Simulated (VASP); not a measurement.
# B2AsH2 (P4/mmm) in VASP: a series of runs

B2AsH2 is run at these levels: PBE; tasks: single point, relaxation of cell and atoms.

Everything below comes from runs of VASP 6.6.1. Logs are shortened: lines on timing, memory, paths and dates and some standing lists are left out, and cuts for length are marked.

**1. The cell of the first run**

The structure is tetragonal, space group P4/mmm (No. 123). Conventional cell: a = 3.145 Å, b = 3.145 Å, c = 5.279 Å, α = 90.00°, β = 90.00°, γ = 90.00°. Within 2.0 Å of B (site symmetry 4mm) lie 1 B at 1.49 Å and 4 H at 1.74 Å and 1 As at 1.89 Å. H (site symmetry mmm) has 4 B at 1.74 Å and 4 H at 2.22 Å within 2.3 Å. Within 2.5 Å of As (site symmetry 4/mmm) lie 2 B at 1.89 Å.

The cell was generated, and may not be a known phase.

**2. Single point, PBE**

File INCAR:

```
ALGO     = Normal         # electronic algorithm
EDIFF    = 1E-7           # SCF threshold, eV
ENCUT    = 520            # plane-wave cutoff, eV
GGA      = PE             # functional
ISIF     = 2              # what is computed and relaxed
ISMEAR   = 0              # smearing method
LASPH    = True           # aspherical terms in the spheres
LCHARG   = False          # write CHGCAR
LREAL    = False          # projectors in reciprocal space
LWAVE    = False          # write WAVECAR
NBANDS   = 14             # bands
NELM     = 80             # most SCF steps
PREC     = Accurate       # precision mode
SIGMA    = 0.1            # smearing width, eV
```

File KPOINTS:

```
k-points
0
Gamma
  6 6 4
```

File POSCAR:

```
B2AsH2
1.0
    3.1453696259      0.0000000000      0.0000000000
    0.0000000000      3.1453696259      0.0000000000
    0.0000000000      0.0000000000      5.2793333177
B H As
2 2 1
Direct
    0.0000000000      0.0000000000      0.1415849702
    0.0000000000      0.0000000000      0.8584150298
    0.0000000000      0.5000000000      0.0000000000
    0.5000000000      0.0000000000      0.0000000000
    0.0000000000      0.0000000000      0.5000000000
```

Potentials or basis: VASP PAW PBE potentials, release 64 (B, H, As).

The run is started by

```
$ cat potpaw_PBE.64/B/POTCAR potpaw_PBE.64/H/POTCAR potpaw_PBE.64/As/POTCAR > POTCAR
$ mpirun -np 1 vasp_std > vasp.out
```

OUTCAR:

```text
EDIFF = 1E-7
   ENCUT = 520
   GGA = PE
   ISIF = 2
   ISMEAR = 0
   LASPH = True
   LREAL = False
   NELM = 80
   PREC = Accurate

 ion  position               nearest neighbor table
   1  0.000  0.000  0.142-   2 1.49   5 1.89
   2  0.000  0.000  0.858-   1 1.49   5 1.89
   3  0.000  0.500  0.000-
   4  0.500  0.000  0.000-
   5  0.000  0.000  0.500-   1 1.89   2 1.89

  LATTYP: Found a simple tetragonal cell.
 ALAT       =     3.1453696259
 C/A-ratio  =     1.6784460797

  Lattice vectors:

 A1 = (   3.1453696259,   0.0000000000,   0.0000000000)
 A2 = (   0.0000000000,   3.1453696259,   0.0000000000)
 A3 = (   0.0000000000,   0.0000000000,   5.2793333177)

Analysis of symmetry for initial positions (statically):
=====================================================================
 Subroutine PRICEL returns:
 Original cell was already a primitive cell.

 Routine SETGRP: Setting up the symmetry group for a
 simple tetragonal supercell.

 Subroutine GETGRP returns: Found 16 space group operations
 (whereof 16 operations were pure point group operations)
 out of a pool of 16 trial point group operations.

The static configuration has the point symmetry D_4h.

Analysis of symmetry for dynamics (positions and initial velocities):
=====================================================================
 Subroutine PRICEL returns:
 Original cell was already a primitive cell.

 Routine SETGRP: Setting up the symmetry group for a
 simple tetragonal supercell.

 Subroutine GETGRP returns: Found 16 space group operations
 (whereof 16 operations were pure point group operations)
 out of a pool of 16 trial point group operations.

The dynamic configuration has the point symmetry D_4h.

 Subroutine INISYM returns: Found 16 space group operations
 (whereof 16 operations are pure point group operations),
 and found     1 'primitive' translations

----------------------------------------------------------------------------------------

                                     Primitive cell

  volume of cell :      52.2303

  direct lattice vectors                    reciprocal lattice vectors
     3.145369626  0.000000000  0.000000000     0.317927658  0.000000000  0.000000000
     0.000000000  3.145369626  0.000000000     0.000000000  0.317927658  0.000000000
     0.000000000  0.000000000  5.279333318     0.000000000  0.000000000  0.189417856

  length of vectors
[... 101 lines left out ...]
   EMIN   =  10.00;   EMAX   =-10.00  energy-range for DOS
   EFERMI =   0.00;   METHOD = LEGACY
   ISMEAR =     0;   SIGMA  =   0.10  broadening in eV -4-tet -1-fermi 0-gaus
   EFERMI_NEDOS =   21; number of points for ismear=-14 and -15
   IALGO  =     38    algorithm
   IMIX   =      4    mixing-type and parameters
     AMIX     =   0.40;   BMIX     =  1.00
     AMIX_MAG =   1.60;   BMIX_MAG =  1.00
  volume/ion in A,a.u.               =      10.45        70.49
  Fermi-wavevector in a.u.,A,eV,Ry     =   1.029790  1.946020 14.428522  1.060466
  Thomas-Fermi vector in A             =   2.163855
   LORBIT       =      0    0 simple, 1 ext, 2 COOP (PROOUT), +10 PAW based schemes
   GGA     = PE    functional components
   LHFCALC =     F    Hartree Fock is set to
   AEXX    =    0.0000 exact exchange contribution
   IVDW    =     0    specifies the selected vdW correction
   LEPSILON=     F    determine dielectric tensor
   LRPA    =     F    only Hartree local field effects (RPA)
 non-spin polarized calculation
 Gauss-broadening in eV      SIGMA  =   0.10
  energy-cutoff  :      520.00
  volume of cell :       52.23
 maximum number of plane-waves:      1424
 NGX is ok and might be reduce to    24

 number of electron      12.9999998 magnetization

 Free energy of the ion-electron system (eV)
  ---------------------------------------------------
  ext. energy  EPLUGINS =         0.00000000
  ---------------------------------------------------
  free energy    TOTEN  =       -19.63311863 eV

  energy without entropy =      -19.62689933  energy(sigma->0) =      -19.63000898

 E-fermi :   3.7499     XC(G=0):  -9.6189

 val. band max:        3.7212329745   @ k =   0.5000   0.1667   0.0000
 cond. band min:       3.8168141556   @ k =   0.3333   0.1667   0.2500
 fundamental gap:      0.0955811811
 Fermi energy:         3.7499307290

 k-point     1 :       0.0000    0.0000    0.0000
  band No.  band energies     occupation
      1     -10.7399      2.00000
      2      -7.7199      2.00000
      3      -4.7397      2.00000
      4       2.3096      2.00000
      5       2.3096      2.00000
      6       3.0603      2.00000
      7       5.2506      0.00000
      8       7.0723      0.00000
      9       7.0723      0.00000
     10       7.4064      0.00000
     11       8.3306      0.00000
     12       8.3306      0.00000
     13       9.7998      0.00000
     14      11.9346      0.00000
[... 377 lines left out ...]
      1      -8.6543      2.00000
      2      -7.6587      2.00000
      3      -4.2287      2.00000
      4      -2.0219      2.00000
      5      -1.3699      2.00000
      6       3.6601      1.79600
      7       4.6413      0.00000
      8       5.3677      0.00000
      9       6.0496      0.00000
     10       7.3997      0.00000
     11       9.3676      0.00000
     12      11.9943      0.00000
     13      12.1607      0.00000
     14      14.3939      0.00000

 [... further k-points ...]

------------------------ aborting loop because EDIFF is reached ----------------------------------------

  FORCE on cell =-STRESS in cart. coord.  units (eV):
  Direction    XX          YY          ZZ          XY          YZ          ZX
  --------------------------------------------------------------------------------------
  -------------------------------------------------------------------------------------
  Total        0.0098773      0.0098773      0.2588227      0.0000000      0.0000000     -0.0000000
  in kB        0.3029886      0.3029886      7.9394507      0.0000000      0.0000000     -0.0000000
  external PRESSURE =       2.8484760 kB  Pullay stress =       0.0000000 kB

 VOLUME and BASIS-vectors are now :
 -----------------------------------------------------------------------------
  energy-cutoff  :      520.00
  volume of cell :       52.23
      direct lattice vectors                 reciprocal lattice vectors
     3.145369626  0.000000000  0.000000000     0.317927658  0.000000000  0.000000000
     0.000000000  3.145369626  0.000000000     0.000000000  0.317927658  0.000000000
     0.000000000  0.000000000  5.279333318     0.000000000  0.000000000  0.189417856

 POSITION                                       TOTAL-FORCE (eV/Angst)
 -----------------------------------------------------------------------------------
      0.00000      0.00000      0.74747        -0.000000      0.000000     -0.076153
      0.00000      0.00000      4.53186         0.000000      0.000000      0.076153
      0.00000      1.57268      0.00000        -0.000000      0.000000      0.000000
      1.57268      0.00000      0.00000        -0.000000      0.000000      0.000000
      0.00000      0.00000      2.63967        -0.000000      0.000000      0.000000
 -----------------------------------------------------------------------------------
    total drift:                                0.000000      0.000000     -0.000000

  FREE ENERGIE OF THE ION-ELECTRON SYSTEM (eV)
  ---------------------------------------------------
  free  energy   TOTEN  =       -19.6331186287 eV

  energy  without entropy=      -19.6268993302  energy(sigma->0) =      -19.63000898
```

stdout:

```text
POSCAR found type information on POSCAR B H As
 POSCAR found :  3 types and       5 ions
 scaLAPACK will be used
 LDA part: xc-table for (Slater+PW92), standard interpolation
 POSCAR, INCAR and KPOINTS ok, starting setup
 FFT: planning ... GRIDC
 FFT: planning ... GRID_SOFT
 FFT: planning ... GRID
 WAVECAR not read
 entering main loop
```

Run time: 15 s. Hardware: 1 thread of Intel Xeon Platinum 8488C (Sapphire Rapids), shared host; peak memory 0.17 GiB.

Results:

```
Free energy            : -19.6331 eV
Pressure               : 0.3 GPa
Largest force          : 0.076 eV/Å
Band gap on the k mesh : zero (an odd number of electrons rules out a gap without spin polarisation)
```

Forces on the atoms (eV/Å):
```
B    0.000  0.000 -0.076
B    0.000  0.000  0.076
H    0.000  0.000  0.000
H    0.000  0.000  0.000
As   0.000  0.000  0.000
```

Stress tensor (GPa, compression positive):
```
0.03 0.00 0.00
0.00 0.03 0.00
0.00 0.00 0.79
```

Caveat: an odd number of electrons without spin polarisation forces a metal; a magnetic or distorted state may lie lower.

[end of part 1 of 3]

The gap in the log of VASP goes by the Fermi energy; the results here count the filled bands.